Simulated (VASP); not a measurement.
# TmB3Au (R-3c) in VASP: single point with PBE

Aim: the single point of TmB3Au with PBE.

Program: VASP 6.6.1. These are calculated values, not measurements. Logs are shortened: lines on timing, memory, paths and dates and some standing lists are left out, and cuts for length are marked.

## 1. The cell of the first run

The structure is trigonal, space group R-3c (No. 167). Conventional cell: a = 6.272 Å, b = 6.272 Å, c = 12.547 Å, α = 90.00°, β = 90.00°, γ = 120.00°. Within 3.3 Å of Tm (site symmetry 32) lie 9 B at 2.51 to 2.84 Å and 2 Au at 3.14 Å. Within 2.9 Å of B (site symmetry 2) lie 2 Au at 2.18 Å and 3 Tm at 2.51 to 2.84 Å and 4 B at 2.84 Å. Au (site symmetry -3) has 6 B at 2.18 Å within 2.9 Å.

The cell was built from a structure type or drawn by symmetry, and may not be a known phase.

## 2. Single point, PBE

The input, INCAR:

```
PREC     = Accurate       # precision mode
ENCUT    = 500            # plane-wave cutoff, eV
EDIFF    = 1E-6           # SCF threshold, eV
ISMEAR   = 0              # smearing method
SIGMA    = 0.2            # smearing width, eV
LREAL    = F              # projectors in reciprocal space
LASPH    = T              # aspherical terms in the spheres
NELM     = 200            # most SCF steps
ALGO     = Normal         # electronic algorithm
ISIF     = 2              # what is computed and relaxed
LWAVE    = F              # write WAVECAR
LCHARG   = T              # write CHGCAR
GGA      = PE             # functional
LELF     = T              # ELF
LVHAR    = T            
NBANDS   = 40             # bands
GGA_COMPAT= F            
LMAXMIX  = 6              # l up to which the mixer works
```

The input, KPOINTS:

```
Automatic mesh
0
Gamma
  4 4 4
```

The input, POSCAR:

```
TmB3Au
1.0
    3.1358823407      1.8105025152      4.1822544641
   -3.1358823407      1.8105025152      4.1822544641
    0.0000000000     -3.6210050255      4.1822544662
Tm B Au
2 6 2
Direct
    0.2500000000      0.2500000000      0.2500000000
    0.7500000000      0.7500000000      0.7500000000
    0.8494411348      0.6505588652      0.2500000000
    0.2500000000      0.8494411348      0.6505588652
    0.6505588652      0.2500000000      0.8494411348
    0.1505588652      0.3494411348      0.7500000000
    0.7500000000      0.1505588652      0.3494411348
    0.3494411348      0.7500000000      0.1505588652
    0.0000000000      0.0000000000      0.0000000000
    0.5000000000      0.5000000000      0.5000000000
```

Potentials or basis: VASP PAW PBE potentials, release 64 (Tm_3, B, Au), 4f in core.

Command:

```sh
> cat potpaw_PBE.64/Tm_3/POTCAR potpaw_PBE.64/B/POTCAR potpaw_PBE.64/Au/POTCAR > POTCAR
> mpirun -np 1 vasp_std > vasp.out
```

OUTCAR:

```text
PREC = Accurate
   ENCUT = 500
   EDIFF = 1E-6
   ISMEAR = 0
   LREAL = F
   LASPH = T
   NELM = 200
   ISIF = 2
   GGA = PE

 ion  position               nearest neighbor table
   1  0.250  0.250  0.250-   3 2.51   4 2.51   5 2.51   7 2.84   8 2.84   6 2.84   6 2.84   8 2.84
                             7 2.84  10 3.14   9 3.14
   2  0.750  0.750  0.750-   6 2.51   7 2.51   8 2.51   5 2.84   4 2.84   3 2.84   3 2.84   5 2.84
                             4 2.84  10 3.14   9 3.14
   3  0.849  0.651  0.250-   9 2.18  10 2.18   1 2.51   2 2.84   2 2.84
   4  0.250  0.849  0.651-  10 2.18   9 2.18   1 2.51   2 2.84   2 2.84
   5  0.651  0.250  0.849-   9 2.18  10 2.18   1 2.51   2 2.84   2 2.84
   6  0.151  0.349  0.750-   9 2.18  10 2.18   2 2.51   1 2.84   1 2.84
   7  0.750  0.151  0.349-  10 2.18   9 2.18   2 2.51   1 2.84   1 2.84
   8  0.349  0.750  0.151-   9 2.18  10 2.18   2 2.51   1 2.84   1 2.84
   9  0.000  0.000  0.000-   5 2.18   8 2.18   7 2.18   4 2.18   3 2.18   6 2.18   1 3.14   2 3.14

  10  0.500  0.500  0.500-   4 2.18   7 2.18   5 2.18   8 2.18   3 2.18   6 2.18   1 3.14   2 3.14

  LATTYP: Found a trigonal (rhomboedric) cell.
 ALAT       =     5.5319914872
 COS(alpha) =     0.3573322480

  Lattice vectors:

 A1 = (   3.1358823407,   1.8105025152,   4.1822544641)
 A2 = (  -3.1358823407,   1.8105025152,   4.1822544641)
 A3 = (   0.0000000000,  -3.6210050255,   4.1822544662)

Analysis of symmetry for initial positions (statically):
=====================================================================
 Subroutine PRICEL returns:
 Original cell was already a primitive cell.

 Routine SETGRP: Setting up the symmetry group for a
 trigonal (rhombohedral) supercell.

 Subroutine GETGRP returns: Found 12 space group operations
 (whereof  6 operations were pure point group operations)
 out of a pool of 12 trial point group operations.

The static configuration has the point symmetry S_6 .
 The point group associated with its full space group is D_3d.

Analysis of symmetry for dynamics (positions and initial velocities):
=====================================================================
 Subroutine PRICEL returns:
 Original cell was already a primitive cell.

 Routine SETGRP: Setting up the symmetry group for a
 trigonal (rhombohedral) supercell.

 Subroutine GETGRP returns: Found 12 space group operations
 (whereof  6 operations were pure point group operations)
 out of a pool of 12 trial point group operations.

The dynamic configuration has the point symmetry S_6 .
 The point group associated with its full space group is D_3d.

 Subroutine INISYM returns: Found 12 space group operations
 (whereof  6 operations are pure point group operations),
 and found     1 'primitive' translations

----------------------------------------------------------------------------------------

                                     Primitive cell

  volume of cell :     142.4691

  direct lattice vectors                    reciprocal lattice vectors
     3.135882341  1.810502515  4.182254464     0.159444758  0.092055474  0.079701830
    -3.135882341  1.810502515  4.182254464    -0.159444758  0.092055474  0.079701830
     0.000000000 -3.621005026  4.182254466     0.000000000 -0.184110948  0.079701830

  length of vectors
     5.531991487  5.531991487  5.531991487     0.200622089  0.200622089  0.200622089

  position of ions in fractional coordinates (direct lattice)
     0.250000000  0.250000000  0.250000000
     0.750000000  0.750000000  0.750000000
     0.849441135  0.650558865  0.250000000
     0.250000000  0.849441135  0.650558865
     0.650558865  0.250000000  0.849441135
     0.150558865  0.349441135  0.750000000
     0.750000000  0.150558865  0.349441135
     0.349441135  0.750000000  0.150558865
     0.000000000  0.000000000  0.000000000
     0.500000000  0.500000000  0.500000000

  ion indices of the primitive-cell ions
   primitive index   ion index
                 1           1
                 2           2
                 3           3
                 4           4
                 5           5
                 6           6
                 7           7
                 8           8
                 9           9
                10          10

----------------------------------------------------------------------------------------

 KPOINTS: Automatic mesh

Automatic generation of k-mesh.
 Grid dimensions read from file:
 generate k-points for:    4    4    4

 Generating k-lattice:

  Cartesian coordinates                     Fractional coordinates (reciprocal lattice)
     0.039861189  0.023013868  0.019925457     0.250000000  0.000000000  0.000000000
    -0.039861189  0.023013868  0.019925457     0.000000000  0.250000000  0.000000000
     0.000000000 -0.046027737  0.019925457     0.000000000  0.000000000  0.250000000

  Length of vectors
     0.050155522  0.050155522  0.050155522

  Shift w.r.t. Gamma in fractional coordinates (k-lattice)
     0.000000000  0.000000000  0.000000000

 Subroutine IBZKPT returns following result:
 ===========================================

 Found     13 irreducible k-points:

 Following reciprocal coordinates:
            Coordinates               Weight
  0.000000  0.000000  0.000000      1.000000
  0.250000  0.000000 -0.000000      6.000000
  0.500000  0.000000 -0.000000      3.000000
  0.250000  0.250000 -0.000000      6.000000
  0.500000  0.250000 -0.000000     12.000000
 -0.250000  0.250000  0.000000      6.000000
  0.500000  0.500000 -0.000000      3.000000
  0.250000  0.250000  0.250000      2.000000
  0.500000  0.250000  0.250000      6.000000
 -0.250000  0.250000  0.250000      6.000000
  0.500000  0.500000  0.250000      6.000000
 -0.250000  0.500000  0.250000      6.000000
  0.500000  0.500000  0.500000      1.000000
   k-points           NKPTS =     13   k-points in BZ     NKDIM =     13   number of bands    NBANDS=     40
   number of dos      NEDOS =    301   number of ions     NIONS =     10
   total plane-waves  NPLWV =  64000
   dimension x,y,z NGX =    40 NGY =   40 NGZ =   40
   dimension x,y,z NGXF=    80 NGYF=   80 NGZF=   80
   ions per type =               2   6   2
   NGX,Y,Z   is equivalent  to a cutoff of  12.02, 12.02, 12.02 a.u.
   NGXF,Y,Z  is equivalent  to a cutoff of  24.04, 24.04, 24.04 a.u.
 SYSTEM =  unknown system
   PREC   = accura    normal or accurate (medium, high low for compatibility)
   ISTART =      0    job   : 0-new  1-cont  2-samecut
   ICHARG =      2    charge: 1-file 2-atom 10-const
   ISPIN  =      1    spin polarized calculation?
   LNONCOLLINEAR =      F non collinear calculations
   LSORBIT =      F    spin-orbit coupling
   LASPH  =      T    aspherical Exc in radial PAW
   ENCUT  =  500.0 eV  36.75 Ry    6.06 a.u.  10.09 10.09 10.09*2*pi/ulx,y,z
   NELM   =    200;   NELMIN=  2; NELMDL= -5     # of ELM steps
   EDIFF  = 0.1E-05   stopping-criterion for ELM
   LREAL  =      F    real-space projection
   EDIFFG = 0.1E-04   stopping-criterion for IOM
   NSW    =      0    number of steps for IOM
   IBRION =     -1    ionic relax: 0-MD 1-quasi-New 2-CG
   NFREE  =      0    steps in history (QN), initial steepest desc. (CG)
   ISIF   =      2    stress and relaxation
   ISYM   =      2    0-nonsym 1-usesym 2-fastsym
   POTIM  = 0.5000    time-step for ionic-motion
   TEBEG  =    0.0;   TEEND  =   0.0 temperature during run
   PSTRESS=    0.0 pullay stress
   NELECT =      58.0000    total number of electrons
   NUPDOWN=      -1.0000    fix difference up-down
   EMIN   =  10.00;   EMAX   =-10.00  energy-range for DOS
   EFERMI =   0.00;   METHOD = LEGACY
   ISMEAR =     0;   SIGMA  =   0.20  broadening in eV -4-tet -1-fermi 0-gaus
   EFERMI_NEDOS =   21; number of points for ismear=-14 and -15
   IALGO  =     38    algorithm
   IMIX   =      4    mixing-type and parameters
     AMIX     =   0.40;   BMIX     =  1.00
     AMIX_MAG =   1.60;   BMIX_MAG =  1.00
  volume/ion in A,a.u.               =      14.25        96.14
  Fermi-wavevector in a.u.,A,eV,Ry     =   1.213325  2.292853 20.029933  1.472159
  Thomas-Fermi vector in A             =   2.348781
   LORBIT       =      0    0 simple, 1 ext, 2 COOP (PROOUT), +10 PAW based schemes
   GGA     = PE    functional components
   LHFCALC =     F    Hartree Fock is set to
   AEXX    =    0.0000 exact exchange contribution
   IVDW    =     0    specifies the selected vdW correction
   LEPSILON=     F    determine dielectric tensor
   LRPA    =     F    only Hartree local field effects (RPA)
 non-spin polarized calculation
 Gauss-broadening in eV      SIGMA  =   0.20
  energy-cutoff  :      500.00
  volume of cell :      142.47
 maximum number of plane-waves:      3658
   NGX = 21   NGY = 21   NGZ = 21

 number of electron      58.0000001 magnetization

 Free energy of the ion-electron system (eV)
  ---------------------------------------------------
  ext. energy  EPLUGINS =         0.00000000
  ---------------------------------------------------
  free energy    TOTEN  =       -45.85697868 eV

  energy without entropy =      -45.73349274  energy(sigma->0) =      -45.79523571

 E-fermi :   5.5897     XC(G=0): -11.1589

 val. band max:        5.5281928724   @ k =   0.2500   0.2500  -0.0000
 cond. band min:       5.6329744149   @ k =   0.2500   0.2500   0.2500
 fundamental gap:      0.1047815425
 Fermi energy:         5.5896935718

 k-point     1 :       0.0000    0.0000    0.0000
  band No.  band energies     occupation
      1     -19.2632      2.00000
      2     -19.2632      2.00000
      3     -19.2372      2.00000
      4     -19.2018      2.00000
      5     -19.2018      2.00000
      6     -19.1972      2.00000
[... 32 lines left out ...]
     39       9.8111      0.00000
     40      10.8728      0.00000

 k-point     2 :       0.2500    0.0000   -0.0000
  band No.  band energies     occupation
      1     -19.2549      2.00000
      2     -19.2543      2.00000
      3     -19.2321      2.00000
      4     -19.2122      2.00000
      5     -19.2108      2.00000
      6     -19.2037      2.00000
[... 32 lines left out ...]
     39      10.3975      0.00000
     40      10.5692      0.00000

 k-point     3 :       0.5000    0.0000   -0.0000
  band No.  band energies     occupation
      1     -19.2347      2.00000
      2     -19.2347      2.00000
      3     -19.2327      2.00000
      4     -19.2327      2.00000
      5     -19.2184      2.00000
      6     -19.2184      2.00000
[... 32 lines left out ...]
     39      10.6366      0.00000
     40      10.6378      0.00000

 k-point     4 :       0.2500    0.2500   -0.0000
  band No.  band energies     occupation
      1     -19.2674      2.00000
      2     -19.2504      2.00000
      3     -19.2370      2.00000
      4     -19.2187      2.00000
      5     -19.1990      2.00000
      6     -19.1976      2.00000
[... 32 lines left out ...]
     39      10.3523      0.00000
     40      10.4706      0.00000
[... 299 lines left out ...]
     39       9.8549      0.00000
     40      10.1302      0.00000

 k-point    12 :      -0.2500    0.5000    0.2500
  band No.  band energies     occupation
      1     -19.2679      2.00000
      2     -19.2679      2.00000
      3     -19.2273      2.00000
      4     -19.2273      2.00000
      5     -19.1924      2.00000
      6     -19.1924      2.00000
[... 32 lines left out ...]
     39       9.8287      0.00000
     40       9.8287      0.00000

 k-point    13 :       0.5000    0.5000    0.5000
  band No.  band energies     occupation
      1     -19.2339      2.00000
      2     -19.2339      2.00000
      3     -19.2339      2.00000
      4     -19.2339      2.00000
      5     -19.2221      2.00000
      6     -19.2221      2.00000
[... 32 lines left out ...]
     39       9.7948      0.00000
     40       9.7948      0.00000

------------------------ aborting loop because EDIFF is reached ----------------------------------------

  FORCE on cell =-STRESS in cart. coord.  units (eV):
  Direction    XX          YY          ZZ          XY          YZ          ZX
  --------------------------------------------------------------------------------------
  -------------------------------------------------------------------------------------
  Total        0.3462946      0.3462946      0.1642043      0.0000000     -0.0000000     -0.0000000
  in kB        3.8943569      3.8943569      1.8466073      0.0000000     -0.0000000     -0.0000000
  external PRESSURE =       3.2117737 kB  Pullay stress =       0.0000000 kB

 VOLUME and BASIS-vectors are now :
 -----------------------------------------------------------------------------
  energy-cutoff  :      500.00
  volume of cell :      142.47
      direct lattice vectors                 reciprocal lattice vectors
     3.135882341  1.810502515  4.182254464     0.159444758  0.092055474  0.079701830
    -3.135882341  1.810502515  4.182254464    -0.159444758  0.092055474  0.079701830
     0.000000000 -3.621005026  4.182254466     0.000000000 -0.184110948  0.079701830

 POSITION                                       TOTAL-FORCE (eV/Angst)
 -----------------------------------------------------------------------------------
      0.00000      0.00000      3.13669         0.000000      0.000000     -0.000000
      0.00000      0.00000      9.41007        -0.000000     -0.000000     -0.000000
      0.62367      1.81050      7.31895        -0.029481     -0.000000      0.000000
     -1.87978     -0.36514      7.31895         0.014741     -0.025532      0.000000
      1.25611     -1.44537      7.31895         0.014741      0.025532     -0.000000
     -0.62367     -1.81050      5.22782         0.029481     -0.000000      0.000000
      1.87978      0.36514      5.22782        -0.014741      0.025532     -0.000000
     -1.25611      1.44537      5.22782        -0.014741     -0.025532      0.000000
      0.00000      0.00000      0.00000        -0.000000     -0.000000     -0.000000
      0.00000      0.00000      6.27338        -0.000000      0.000000     -0.000000
 -----------------------------------------------------------------------------------
    total drift:                                0.000000      0.000000      0.000000

  FREE ENERGIE OF THE ION-ELECTRON SYSTEM (eV)
  ---------------------------------------------------
  free  energy   TOTEN  =       -45.8569786833 eV

  energy  without entropy=      -45.7334927353  energy(sigma->0) =      -45.79523571
```

It took 40 s on 1 thread of Intel Xeon 6975P-C (Granite Rapids), shared host; peak memory 0.27 GiB.

What came out:

```yaml
Free_energy: -45.8570 eV
Pressure: 0.3 GPa
Largest_force: 0.029 eV/Å
Band_gap_on_the_k_mesh: zero (bands 29 and 30 overlap by 0.69 eV)
```

Forces on the atoms (eV/Å):
```
Tm   0.000  0.000  0.000
Tm   0.000  0.000  0.000
B   -0.029  0.000  0.000
B    0.015 -0.026  0.000
B    0.015  0.026  0.000
B    0.029  0.000  0.000
B   -0.015  0.026  0.000
B   -0.015 -0.026  0.000
Au   0.000  0.000  0.000
Au   0.000  0.000  0.000
```

Stress tensor (GPa, compression positive):
```
0.39 0.00 0.00
0.00 0.39 0.00
0.00 0.00 0.18
```

Caveat: spin-orbit coupling is left out, which moves the levels of the heavy elements; the 4f electrons are frozen in the core, so they carry no moment and show no levels.
